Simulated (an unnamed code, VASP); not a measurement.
**One calculation of BaTiO3, two programs**

```
CELL_PARAMETERS angstrom
3.98550 0.00000 0.00000
0.00000 2.83690 2.84515
0.00000 -2.83690 2.84515
ATOMIC_POSITIONS crystal
Ba 0.00000 0.00000 0.00000
Ti 0.50000 0.51240 0.51240
O 0.00000 0.48740 0.48740
O 0.50000 0.50524 0.99184
O 0.50000 0.99184 0.50524
```

Alike in both runs: task single point; functional PBEsol; k mesh 6 × 6 × 6; occupations gaussian, width 0.02 eV; no spin polarisation.

|  | VASP | unnamed code |
| --- | --- | --- |
| version | VASP 6.6.1 | unnamed code |
| potentials or method | VASP PAW PBE potentials, release 64 (Ba_sv, Ti_sv, O_h), cutoff 1340 eV | plane waves, PAW |
| valence electrons in the cell | 40 | 40 |

VASP gave:

```
pressure (GPa)                                                : -2.3
traceless stress, the component that is largest in VASP (GPa) : -0.35
```

Problem. What did the unnamed code give for the same quantities?

Solution. Pressure (GPa): -3.9; traceless stress, the component that is largest in VASP (GPa): -0.37.

VASP's potentials were made for PBE, not for PBEsol.

Spin-orbit coupling is off throughout.
